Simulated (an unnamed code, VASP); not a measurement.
CsI: VASP beside the unnamed code

```xyz
2
Lattice="0.0000 4.3710 4.3710 4.3710 0.0000 4.3710 4.3710 4.3710 0.0000" Properties=species:S:1:pos:R:3 pbc="T T T"
Cs    0.0000    0.0000    0.0000
I     2.1855    2.1855    2.1855
```

Alike in both runs: task single point; functional PBE; k mesh 4 × 4 × 4; no spin polarisation.

|  | VASP | unnamed code |
| --- | --- | --- |
| version | VASP 6.6.1 | unnamed code |
| potentials or method | VASP PAW PBE potentials, release 64 (Cs_sv, I) | plane waves |
| plane-wave cutoff (eV) | 500 | 420 |
| occupations | methfessel-paxton of order 1, width 0.2 eV | cold, width 0.2 eV |
| valence electrons in the cell | 16 | 26 |

```tsv
	VASP	unnamed code	unnamed code less VASP
gap on the k mesh at the Fermi level (eV)	3.72	3.72	0.000
pressure (GPa)	0.0	0.0	+0.02
```

VASP's potentials hold 16 valence electrons a cell and the unnamed code's 26, so a difference there can come from the potentials and not from the codes.

Neither program's run includes spin-orbit coupling.

How long it took:

|  | VASP | unnamed code |
| --- | --- | --- |
| wall time | not given | 1.3 s |
| run on | 1 core | 4 threads |
| processor | AMD EPYC 7R13 | not recorded |
| launch command | `mpirun -np 1 vasp_std > vasp.out` | `dft run input.yaml --threads 4 --pin off --max-ram 3686MiB --backend cpu --events-out ev --progress --plain --runs-dir out` |

Each run was timed once on a shared host, so it is rough. A time includes anything else that the run computed. The unnamed code was a development build.
